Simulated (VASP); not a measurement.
Here is a VASP 6.6.1 calculation.

File POSCAR:

```
TiAl19
1.0
    5.6372161073      0.0000000286      0.0000000000
   -2.8186080784      4.8819723413      0.0000000000
    0.0000000000      0.0000000000     21.2055429629
Al Ti
19 1
Direct
    0.0000000000      0.0000000000      0.2794910371
   -0.0028441011      0.4985779495      0.2786745446
    0.5014220505      1.0028441011      0.2786745446
    0.5014220505      0.4985779495      0.2786745446
    0.3360910925      0.1680455462      0.3902405233
    0.3333333333      0.6666666667      0.3891270195
    0.8319544538      0.1680455462      0.3902405233
    0.8319544538      0.6639089075      0.3902405233
    0.6666666718      0.8333333359      0.4999990466
    0.1666666641      0.3333333282      0.4999990466
    0.1666666641      0.8333333359      0.4999990466
   -0.0027567650      0.4986216175      0.6097581393
    0.0000000000      0.0000000000      0.6108713019
    0.5013783825      0.4986216175      0.6097581393
    0.5013783825      0.0027567650      0.6097581393
    0.3333333333      0.6666666667      0.7205069770
    0.3361776939      0.1680888469      0.7213235138
    0.8319111531      0.6638223061      0.7213235138
    0.8319111531      0.1680888469      0.7213235138
    0.6666666667      0.3333333333      0.4999976574
```

File INCAR.step1:

```
PREC = Accurate
ENCUT = 440
ISMEAR = 1
SIGMA = 0.1
LREAL = F
LASPH = T
NELM = 120
LDIPOL = T
IDIPOL = 3
DIPOL = 0.5 0.5 0.500
NBANDS = 50
GGA = PE
ALGO = Normal
EDIFF = 1E-5
LWAVE = T
LCHARG = F
GGA_COMPAT = F
NELMDL = -8
```

File INCAR.step2:

```
PREC = Accurate
ENCUT = 440
EDIFF = 1E-6
ISMEAR = 1
SIGMA = 0.1
LREAL = F
LASPH = T
NELM = 120
ALGO = Normal
ISIF = 2
LWAVE = F
LCHARG = T
LDIPOL = T
IDIPOL = 3
DIPOL = 0.5 0.5 0.500
METAGGA = R2SCAN
LMIXTAU = T
LUSE_VDW = T
IVDW_NL = 2
BPARAM = 11.95
CPARAM = 0.0093
LELF = T
LVHAR = T
LVACPOTAV = T
NBANDS = 50
ISTART = 1
GGA_COMPAT = F
```

The input KPOINTS:

```
Automatic mesh
0
Gamma
  6 6 1
```

Potentials or basis: VASP PAW PBE potentials, release 64 (Al, Ti_sv).

Command:

```sh
$ cat potpaw_PBE.64/Al/POTCAR potpaw_PBE.64/Ti_sv/POTCAR > POTCAR
$ cp INCAR.step1 INCAR
$ mpirun -np 1 vasp_std > vasp.out
$ cp INCAR.step2 INCAR
$ mpirun -np 1 vasp_std > vasp.out
```

Question: What does it give for the largest force?

Answer: 0.046 eV/Å.

Question: What does it give for the band gap on the k mesh?

Answer: Zero (an odd number of electrons rules out a gap without spin polarisation).

Forces on the atoms (eV/Å):
```
Al   0.000  0.000  0.016
Al   0.012  0.007  0.044
Al   0.000 -0.014  0.044
Al  -0.012  0.007  0.044
Al  -0.033 -0.019 -0.007
Al   0.000  0.000 -0.035
Al   0.033 -0.019 -0.007
Al   0.000  0.038 -0.007
Al   0.000  0.000  0.000
Al   0.000  0.000  0.000
Al   0.000  0.000  0.000
Al   0.033  0.019  0.007
Al   0.000  0.000  0.035
Al  -0.033  0.019  0.007
Al   0.000 -0.038  0.007
Al   0.000  0.000 -0.016
Al  -0.012 -0.007 -0.044
Al   0.000  0.014 -0.044
Al   0.012 -0.007 -0.044
Ti   0.000  0.000  0.000
```

Caveat: the PAW data sets were made with another functional, which shifts forces and pressure a little.

Time and hardware: the VASP run behind this (20 atoms in its input) took 60 min of wall time on one MPI rank of virtual AMD Turin. The host was shared with other jobs, which can slow a run.
